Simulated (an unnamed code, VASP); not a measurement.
AlGaN2 in VASP and in the unnamed code

```
Al Ga N
1.0
    -3.17576    0.00000    0.00000
     0.00000    5.48919    0.00221
     1.58788   -2.74665   -5.13713
Al Ga N
2 2 4
Direct
  0.00200 0.33425 0.00400
  0.74952 0.41552 0.49905
  0.49876 0.83198 0.99751
  0.25128 0.91948 0.50257
  0.81535 0.15661 0.63071
  0.30675 0.63237 0.61350
  0.56219 0.23517 0.12437
  0.06015 0.72061 0.12030
```

Alike in both runs: functional PBE; k mesh 6 × 6 × 6; occupations gaussian, width 0.1 eV; no spin polarisation.

The unnamed code relaxed the structure, and its values are those at the end. VASP's run is a single point on that final structure, the one shown.

```csv
,VASP,unnamed code
version,VASP 6.6.1,unnamed code
potentials or method,"VASP PAW PBE potentials, release 64 (Al, Ga_d, N)","scalar-relativistic, plane waves, PAW"
plane-wave cutoff (eV),600,420
valence electrons in the cell,52,52
```

The unnamed code gave:

| Quantity | Value |
| --- | --- |
| gap on the k mesh at the Fermi level (eV) | 2.76 |
| least direct gap on the mesh (eV) | 2.76 |
| pressure (GPa) | 0.1 |
| rms of the force components (eV/Å) | 0.008 |

**Question.** Estimate VASP's values.

**Answer.** gap on the k mesh at the Fermi level (eV): 2.77; least direct gap on the mesh (eV): 2.77; pressure (GPa): -0.1; rms of the force components (eV/Å): 0.009.

How long it took:

- unnamed code: 15 s of wall time on 8 threads of an Arm Neoverse V1, started by `dft run input.yaml --threads 8 --pin off --max-ram 22528MiB --backend cpu --events-out ev --progress --plain --runs-dir out`.

Each time is that of a single run on a shared host, so it is rough. The unnamed code's time covers its whole relaxation, of 5 steps. The unnamed code was a development build. These times show the scale of the cost.
